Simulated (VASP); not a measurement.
Write the native input for VASP 6.6.1 that does the following.

```yaml
Task: single point
Functional: revPBE
Potentials_or_basis: VASP PAW PBE potentials, release 64 (Fe)
Cutoff: 520 eV
k_mesh: 11 × 11 × 14
Occupations: fermi-dirac, width 0.1 eV
Spin: no spin polarisation
Dipole_correction: no
Further_INCAR_settings: ALGO = Normal; EDIFF = 1e-06; NBANDS = 19
```

The structure of Fe lies in POSCAR:

```
Fe
1.0
    3.8262617059      0.0000000000      0.0000000000
   -1.9131308529      3.3136398388      0.0000000000
    0.0000000000      0.0000000000      2.4049412457
Fe
3
Direct
    0.0000000000      0.0000000000      0.0000000000
    0.3333333333      0.6666666667      0.5000000000
    0.6666666667      0.3333333333      0.5000000000
```

This isn't the form of Fe at room conditions, which is bcc.

These files were run (other wordings do the same):

INCAR

```
SYSTEM = Fe
PREC = Accurate ; ENCUT = 520
EDIFF = 1E-6 ; ISMEAR = -1
SIGMA = 0.1 ; LREAL = .FALSE.
LASPH = .TRUE. ; NELM = 100
ALGO = Normal ; ISIF = 2
LWAVE = .FALSE. ; LCHARG = .FALSE.
GGA = RE ; NBANDS = 19
```

KPOINTS

```
Automatic mesh
0
G
  11 11 14
  0 0 0
```

Potentials or basis: VASP PAW PBE potentials, release 64 (Fe).

Run with:

```sh
$ cat potpaw_PBE.64/Fe/POTCAR > POTCAR
$ mpirun -np 1 vasp_std > vasp.out
```

Results of the run:

```json
{"Pressure": "11.0 GPa", "Band gap on the k mesh": "zero (bands 12 and 13 overlap by 1.53 eV)"}
```

Caveat: the cell stands under pressure; the PAW data sets were made with another functional, which shifts forces and pressure a little; the run has no spin polarisation.

It took 95 s on 1 thread of Intel Xeon 8259CL, on a shared host, peak memory 0.18 GiB.
